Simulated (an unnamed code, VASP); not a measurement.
**One calculation of MgSe, two programs**

INCAR

```
SYSTEM = MgSe
PREC = Accurate ; ENCUT = 600
EDIFF = 1E-6 ; ISMEAR = 0
SIGMA = 0.01 ; LREAL = .False.
LASPH = .True. ; NELM = 120
ALGO = Normal ; ISIF = 2
LWAVE = .False. ; LCHARG = .False.
GGA = PE ; NBANDS = 11
GGA_COMPAT = .False.
```

File KPOINTS:

```
regular mesh
0
Gamma
  4 4 4
  0 0 0
```

The input POSCAR:

```
MgSe
1.0
    0.0000000000      2.9735414851      2.9735414851
    2.9735414851      0.0000000000      2.9735414851
    2.9735414851      2.9735414851      0.0000000000
Mg Se
1 1
Direct
    0.0000000000      0.0000000000      0.0000000000
    0.2500000000      0.2500000000      0.2500000000
```

Input for the unnamed code:

```yaml
crystal:
  lattice:
    - [0.0, 2.9735414851, 2.9735414851]
    - [2.9735414851, 0.0, 2.9735414851]
    - [2.9735414851, 2.9735414851, 0.0]
  atoms:
    - { symbol: Mg, position: [0.0, 0.0, 0.0] }
    - { symbol: Se, position: [0.25, 0.25, 0.25] }
kpoints:
  mp_grid: { grid: [4, 4, 4] }
hamiltonian:
  xc: pbe
scf:
  occupations: { method: fixed }
output:
  optics:
    e_range: [0, 30]
    de: 0.05
    sigma: 0.15
    scissors: 1.0
    scheme: gaussian
    bands: scf
  write_density: true
  write_potential: true
  elf: true
  volumetric_format: npy
```

Alike in both runs: task single point; functional PBE; k mesh 4 × 4 × 4; no spin polarisation.

```csv
,VASP,unnamed code
version,VASP 6.6.1,unnamed code
potentials or method,"VASP PAW PBE potentials, release 64 (Mg, Se)","plane waves, PAW"
plane-wave cutoff (eV),600,420
occupations,"gaussian, width 0.01 eV",fixed
valence electrons in the cell,8,26
```

VASP gave:

```
gap on the k mesh at the Fermi level (eV) : 2.63
```

Q: Which values does the unnamed code return?

A: gap on the k mesh at the Fermi level (eV): 2.64.

VASP's potentials hold 8 valence electrons a cell and the unnamed code's 26, so a difference there can come from the potentials and not from the codes.

The k mesh is coarse, so the values compare programs but aren't converged.

Cost of the runs:

|  | unnamed code | VASP |
| --- | --- | --- |
| wall time | 1.4 s | not given |
| run on | 4 threads | 1 core |
| processor | Arm Neoverse V1 | Intel Xeon 6975P-C (Granite Rapids) |
| launch command | `dft run input.yaml --threads 4 --pin off --max-ram 3686MiB --backend cpu --events-out ev --progress --plain --runs-dir out` | `mpirun -np 1 vasp_std > vasp.out` |

Each run was timed once on a shared host, so it is rough. A time includes anything else that the run computed. The unnamed code was a development build. These times show the scale of the cost.
